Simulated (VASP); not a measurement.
Wanted: the native input for a VASP 6.6.1 run.

| Quantity | Value |
| --- | --- |
| Task | single point |
| Functional | PBE |
| Dispersion | D3(BJ) |
| Potentials or basis | VASP PAW PBE potentials, release 64 (K_sv, B, F) |
| Cutoff | 600 eV |
| k mesh | 6 × 6 × 6 |
| Occupations | methfessel-paxton, width 0.0206 eV |
| Spin | no spin polarisation |
| Dipole correction | no |
| Further INCAR settings | ALGO = Normal; EDIFF = 1e-06; NBANDS = 42 |

The structure of K2BF6 lies in POSCAR:

```
K2BF6
1.0
    0.0000000000      3.9497530000      3.9497530000
    3.9497530000      0.0000000000      3.9497530000
    3.9497530000      3.9497530000      0.0000000000
K B F
2 1 6
Direct
    0.2500000000      0.2500000000      0.2500000000
    0.7500000000      0.7500000000      0.7500000000
    0.0000000000      0.0000000000      0.0000000000
    0.7940000000      0.2060000000      0.2060000000
    0.2060000000      0.7940000000      0.2060000000
    0.2060000000      0.7940000000      0.7940000000
    0.7940000000      0.2060000000      0.7940000000
    0.2060000000      0.2060000000      0.7940000000
    0.7940000000      0.7940000000      0.2060000000
```

One way to write it, as run:

INCAR

```
ALGO     = Normal         # electronic algorithm
EDIFF    = 1E-6           # SCF threshold, eV
ENCUT    = 600            # plane-wave cutoff, eV
GGA      = PE             # functional
GGA_COMPAT= False        
ISIF     = 2              # what is computed and relaxed
ISMEAR   = 1              # smearing method
IVDW     = 12             # dispersion correction
LASPH    = True           # aspherical terms in the spheres
LCHARG   = False          # write CHGCAR
LREAL    = False          # projectors in reciprocal space
LWAVE    = False          # write WAVECAR
NBANDS   = 42             # bands
NELM     = 120            # most SCF steps
PREC     = Accurate       # precision mode
SIGMA    = 0.0206         # smearing width, eV
```

KPOINTS

```
k-points
0
Gamma
  6 6 6
```

Potentials or basis: VASP PAW PBE potentials, release 64 (K_sv, B, F).

Run with:

```console
$ cat potpaw_PBE.64/K_sv/POTCAR potpaw_PBE.64/B/POTCAR potpaw_PBE.64/F/POTCAR > POTCAR
$ mpirun -np 1 vasp_std > vasp.out
```

It gave:

```
Pressure                   : -0.3 GPa
Largest force              : 0.212 eV/Å
Band gap on the k mesh     : zero (an odd number of electrons rules out a gap without spin polarisation)
Dispersion energy per atom : -0.105 eV
```

Caveat: three body term missing; an odd number of electrons without spin polarisation forces a metal; a magnetic or distorted state may lie lower.

Wall time 95 s on 1 thread of Intel Xeon 8481C, with other jobs on the host, peak memory 0.37 GiB.
